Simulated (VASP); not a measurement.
Crystal: CsRh3.

```
Cs Rh
1.0
    -2.87762    2.87762    2.87762
     2.87762   -2.87762    2.87762
     2.87762    2.87762   -2.87762
Cs Rh
1 3
Direct
  0.00000 0.00000 0.00000
  0.00000 0.50000 0.50000
  0.50000 0.00000 0.50000
  0.50000 0.50000 0.00000
```

The cell was generated, and may not be a known phase.

| Quantity | Value |
| --- | --- |
| Program | VASP 6.6.1 |
| Task | relaxation of cell and atoms |
| Functional | PBE |
| Potentials or basis | VASP PAW PBE potentials, release 64 (Cs_sv, Rh_pv) |
| Cutoff | 500 eV |
| k mesh | 4 × 4 × 4 |
| Occupations | gaussian, width 0.1 eV |
| Spin | no spin polarisation |

At the start: pressure -8.3 GPa; volume 23.83 Å³/atom.

**Question.** How do energy, volume and symmetry change on relaxing?

**Answer.** Over 3 steps the energy falls by 102.9 meV/atom and the volume is 20.41 Å³/atom (-14.4 %); space group Im-3m (No. 229, to 0.1 Å) before and after.

The path:
```csv
step,energy change (eV),largest force (eV/Å),pressure (GPa),volume (Å³)
1,0.0000,0.0000,-8.27,95.31
2,-0.3943,0.0000,2.44,79.33
3,-0.4116,0.0000,0.03,81.63
```

Final structure:
```cif
data_structure
_symmetry_space_group_name_H-M 'P 1'
_symmetry_Int_Tables_number 1
_cell_length_a 4.7333
_cell_length_b 4.7333
_cell_length_c 4.7333
_cell_angle_alpha 109.471
_cell_angle_beta 109.471
_cell_angle_gamma 109.471
_cell_volume 81.63
loop_
_atom_site_label
_atom_site_type_symbol
_atom_site_fract_x
_atom_site_fract_y
_atom_site_fract_z
_atom_site_occupancy
Cs1 Cs 0.00000 0.00000 0.00000 1
Rh1 Rh 0.00000 0.50000 0.50000 1
Rh2 Rh 0.50000 0.00000 0.50000 1
Rh3 Rh 0.50000 0.50000 0.00000 1
```

Caveat: the k points lie up to 0.41 Å⁻¹ apart in the final cell, too coarse for converged energies and pressures of a metal.

Run time: the PBE cell relaxation behind this (4 atoms in its input) took 1.9 min of wall time on one MPI rank of Intel Xeon 8481C. The command was `mpirun -np 1 vasp_std > vasp.out`. The host was shared with other jobs, which can slow a run.
